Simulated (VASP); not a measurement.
# Si16H4CO in VASP: single point with PBE+D3(BJ)

Aim: the single point of Si16H4CO with PBE+D3(BJ).

All numbers are computed with VASP 6.6.1; they aren't measurements. Logs are shortened: lines on timing, memory, paths and dates and some standing lists are left out, and cuts for length are marked.

## Step 1: The cell of the first run

The cell holds a slab with vacuum, 22 atoms: a = 7.679 Å, b = 7.679 Å, c = 18.419 Å, α = 90.00°, β = 90.00°, γ = 60.00°.

## Step 2: Single point, PBE+D3(BJ)

Contents of INCAR:

```
  ALGO = Normal
  EDIFF = 1E-6
  ENCUT = 1000
  GGA = PE
  GGA_COMPAT = F
  ISIF = 2
  ISMEAR = -1
  IVDW = 12
  LASPH = T
  LCHARG = F
  LREAL = Auto
  LWAVE = F
  NBANDS = 56
  NELM = 120
  NELMDL = -8
  PREC = Accurate
  SIGMA = 0.05
```

Contents of KPOINTS:

```
k-points
0
Gamma
  2 2 1
```

Contents of POSCAR:

```
Si16H4CO
1.0
    7.6791800000      0.0000000000      0.0000000000
    3.8395900000      6.6503650000      0.0000000000
    0.0000000000      0.0000000000     18.4187650000
H Si C O
4 16 1 1
Direct
    0.1666668792      0.1666675438      0.0542924566
    0.6666681814      0.1666675438      0.0542924566
    0.1666662146      0.6666701752      0.0542924566
    0.6666675168      0.6666701752      0.0542924566
    0.1666668792      0.1666675438      0.1357311416
    0.6666681814      0.1666675438      0.1357311416
    0.1666662146      0.6666701752      0.1357311416
    0.6666675168      0.6666701752      0.1357311416
   -0.1672657758      0.3339064848      0.1775091870
    0.3334318926      0.3334253082      0.1774331775
   -0.1666792161      0.8333076455      0.1775254747
    0.3339072959      0.8327362483      0.1775091870
   -0.1662367308      0.3331245729      0.3094561443
    0.3330043184      0.3330042787      0.3091141018
   -0.1666181341      0.8333677926      0.3091249603
    0.3331356013      0.8337587486      0.3094507151
   -0.0000425560     -0.0000451103      0.3441761703
    0.4999857257      0.0001353309      0.3440024345
    0.0001370760      0.4999875947      0.3440024345
    0.4997508057      0.4997470064      0.3432966325
    0.5983682577      0.5900428022      0.5447650806
    0.5972262252      0.5889150445      0.6075923114
```

Potentials or basis: VASP PAW PBE potentials, release 64 (H_h, Si, C_h, O_h).

On the command line:

```sh
> cat potpaw_PBE.64/H_h/POTCAR potpaw_PBE.64/Si/POTCAR potpaw_PBE.64/C_h/POTCAR potpaw_PBE.64/O_h/POTCAR > POTCAR
> mpirun -np 1 vasp_std > vasp.out
```

OUTCAR:

```text
EDIFF = 1E-6
   ENCUT = 1000
   GGA = PE
   ISIF = 2
   ISMEAR = -1
   IVDW = 12
   LASPH = T
   LREAL = Auto
   NELM = 120
   NELMDL = -8
   PREC = Accurate
 IVDW          = 12

 ion  position               nearest neighbor table
   1  0.167  0.167  0.054-   5 1.50
   2  0.667  0.167  0.054-   6 1.50
   3  0.167  0.667  0.054-   7 1.50
   4  0.667  0.667  0.054-   8 1.50
   5  0.167  0.167  0.136-   1 1.50  10 2.35  12 2.35   9 2.35
   6  0.667  0.167  0.136-   2 1.50  10 2.35   9 2.35  11 2.35
   7  0.167  0.667  0.136-   3 1.50  10 2.35  12 2.35  11 2.35
   8  0.667  0.667  0.136-   4 1.50  12 2.34   9 2.34  11 2.35
   9  0.833  0.334  0.178-   8 2.34   6 2.35   5 2.35  13 2.43
  10  0.333  0.333  0.177-   6 2.35   7 2.35   5 2.35  14 2.43
  11  0.833  0.833  0.178-   8 2.35   7 2.35   6 2.35  15 2.42
  12  0.334  0.833  0.178-   8 2.34   7 2.35   5 2.35  16 2.43
  13  0.834  0.333  0.309-  19 2.31  17 2.31  20 2.31   9 2.43
  14  0.333  0.333  0.309-  19 2.31  18 2.31  20 2.31  10 2.43
  15  0.833  0.833  0.309-  17 2.31  19 2.31  18 2.31  11 2.42
  16  0.333  0.834  0.309-  18 2.31  17 2.31  20 2.31  12 2.43
  17  1.000  1.000  0.344-  13 2.31  16 2.31  15 2.31
  18  0.500  0.000  0.344-  14 2.31  16 2.31  15 2.31
  19  0.000  0.500  0.344-  14 2.31  13 2.31  15 2.31
  20  0.500  0.500  0.343-  14 2.31  13 2.31  16 2.31
  21  0.598  0.590  0.545-  22 1.16
  22  0.597  0.589  0.608-  21 1.16

  LATTYP: Found a hexagonal cell.
 ALAT       =     7.6791800344
 C/A-ratio  =     2.3985327753

  Lattice vectors:

 A1 = (  -3.8395900000,  -6.6503650000,   0.0000000000)
 A2 = (   7.6791800000,   0.0000000000,   0.0000000000)
 A3 = (   0.0000000000,   0.0000000000,  18.4187650000)

Analysis of symmetry for initial positions (statically):
=====================================================================
 Subroutine PRICEL returns:
 Original cell was already a primitive cell.

 Routine SETGRP: Setting up the symmetry group for a
 hexagonal supercell.

 Subroutine GETGRP returns: Found  1 space group operations
 (whereof  1 operations were pure point group operations)
 out of a pool of 24 trial point group operations.

The static configuration has the point symmetry C_1 .

Analysis of symmetry for dynamics (positions and initial velocities):
[... 132 lines left out ...]
   EDIFFG = 0.1E-04   stopping-criterion for IOM
   NSW    =      0    number of steps for IOM
   IBRION =     -1    ionic relax: 0-MD 1-quasi-New 2-CG
   NFREE  =      0    steps in history (QN), initial steepest desc. (CG)
   ISIF   =      2    stress and relaxation
   ISYM   =      2    0-nonsym 1-usesym 2-fastsym
   POTIM  = 0.5000    time-step for ionic-motion
   TEBEG  =    0.0;   TEEND  =   0.0 temperature during run
   PSTRESS=    0.0 pullay stress
   NELECT =      78.0000    total number of electrons
   NUPDOWN=      -1.0000    fix difference up-down
   EMIN   =  10.00;   EMAX   =-10.00  energy-range for DOS
   EFERMI =   0.00;   METHOD = LEGACY
   ISMEAR =    -1;   SIGMA  =   0.05  broadening in eV -4-tet -1-fermi 0-gaus
   EFERMI_NEDOS =   21; number of points for ismear=-14 and -15
   IALGO  =     38    algorithm
   IMIX   =      4    mixing-type and parameters
     AMIX     =   0.40;   BMIX     =  1.00
     AMIX_MAG =   1.60;   BMIX_MAG =  1.00
  volume/ion in A,a.u.               =      42.76       288.53
  Fermi-wavevector in a.u.,A,eV,Ry     =   0.713892  1.349061  6.934105  0.509642
  Thomas-Fermi vector in A             =   1.801649
   LORBIT       =      0    0 simple, 1 ext, 2 COOP (PROOUT), +10 PAW based schemes
   GGA     = PE    functional components
   LHFCALC =     F    Hartree Fock is set to
   AEXX    =    0.0000 exact exchange contribution
   IVDW    =    12    specifies the selected vdW correction
   LEPSILON=     F    determine dielectric tensor
   LRPA    =     F    only Hartree local field effects (RPA)
 non-spin polarized calculation
  energy-cutoff  :     1000.00
  volume of cell :      940.63
 maximum number of plane-waves:     67559
 NGX is ok and might be reduce to    80

 number of electron      78.0000000 magnetization

 Free energy of the ion-electron system (eV)
  ---------------------------------------------------
  ext. energy  EPLUGINS =         0.00000000
  ---------------------------------------------------
  free energy    TOTEN  =      -108.62721879 eV

  energy without entropy =     -108.48159506  energy(sigma->0) =     -108.55440692

 E-fermi :  -0.6264     XC(G=0):  -4.5216

 val. band max:       -0.6657915151   @ k =   0.5000   0.0000   0.0000
 cond. band min:      -0.5432513058   @ k =   0.5000   0.5000   0.0000
 fundamental gap:      0.1225402093
 Fermi energy:        -0.6263981863

 k-point     1 :       0.0000    0.0000    0.0000
  band No.  band energies     occupation
      1     -25.1553      2.00000
      2     -12.2453      2.00000
      3     -11.1496      2.00000
      4     -10.3534      2.00000
      5     -10.0417      2.00000
      6     -10.0400      2.00000
[... 205 lines left out ...]
     50       2.5590      0.00000
     51       2.5743      0.00000
 [bands above 51 left out]

------------------------ aborting loop because EDIFF is reached ----------------------------------------

 Edisp (eV)   -4.04047

 E8    (eV) :    -1.7091

  FORCE on cell =-STRESS in cart. coord.  units (eV):
  Direction    XX          YY          ZZ          XY          YZ          ZX
  --------------------------------------------------------------------------------------
  -------------------------------------------------------------------------------------
  Total       4.33568     4.29659    -8.68337     0.03520     0.03832     0.07349
  in kB       7.38494     7.31836   -14.79033     0.05996     0.06528     0.12518
  external pressure =       -0.03 kB  Pullay stress =        0.00 kB

 VOLUME and BASIS-vectors are now :
 -----------------------------------------------------------------------------
  energy-cutoff  :     1000.00
  volume of cell :      940.63
      direct lattice vectors                 reciprocal lattice vectors
     7.679180000  0.000000000  0.000000000     0.130222237 -0.075183843  0.000000000
     3.839590000  6.650365000  0.000000000     0.000000000  0.150367687  0.000000000
     0.000000000  0.000000000 18.418765000     0.000000000  0.000000000  0.054292457

 POSITION                                       TOTAL-FORCE (eV/Angst)
 -----------------------------------------------------------------------------------
      1.91980      1.10840      1.00000        -0.008540     -0.004637     -0.076041
      5.75940      1.10840      1.00000         0.006437      0.003001     -0.081698
      3.83960      4.43360      1.00000         0.005675      0.003757     -0.081855
      7.67920      4.43360      1.00000        -0.001589     -0.001034     -0.085851
      1.91980      1.10840      2.50000         0.002019      0.000427      0.383481
      5.75940      1.10840      2.50000        -0.009047     -0.006889      0.330510
[... 14 lines left out ...]
      6.86050      3.92400     10.03390         0.009282      0.004384      2.164763
      6.84740      3.91650     11.19110         0.008511      0.005274     -2.274614
 -----------------------------------------------------------------------------------
    total drift:                               -0.010669     -0.004938      0.017512

  FREE ENERGIE OF THE ION-ELECTRON SYSTEM (eV)
  ---------------------------------------------------
  free  energy   TOTEN  =      -112.6676914290 eV

  energy  without entropy=     -112.5220676984  energy(sigma->0) =     -112.59487956
```

Wall time 35 min (1 thread of Intel Xeon Platinum 8488C (Sapphire Rapids), shared host); peak memory 2.2 GiB.

Results:

| Property | Result |
| --- | --- |
| Free energy | -112.6677 eV |
| Largest force | 2.275 eV/Å |
| Band gap on the k mesh | zero (bands 39 and 40 overlap by 0.20 eV) |
| Dispersion energy per atom | -0.184 eV |

Forces on the atoms (eV/Å):
```
H   -0.009 -0.005 -0.076
H    0.006  0.003 -0.082
H    0.006  0.004 -0.082
H   -0.002 -0.001 -0.086
Si   0.002  0.000  0.383
Si  -0.009 -0.007  0.331
Si  -0.009 -0.005  0.330
Si   0.025  0.015  0.311
Si   0.008 -0.014  0.274
Si  -0.007 -0.004  0.256
Si   0.008  0.005  0.262
Si  -0.010  0.015  0.274
Si   0.007 -0.007 -0.406
Si  -0.019 -0.012 -0.442
Si   0.001  0.001 -0.427
Si  -0.005  0.011 -0.406
Si  -0.012 -0.007 -0.039
Si   0.013 -0.024 -0.055
Si  -0.014  0.022 -0.055
Si   0.001  0.000 -0.157
C    0.009  0.004  2.165
O    0.009  0.005 -2.275
```

Caveat: the k points lie up to 0.47 Å⁻¹ apart; there is no dipole correction, which matters where the two faces differ.

The gap in the log of VASP goes by the Fermi energy; the results here count the filled bands.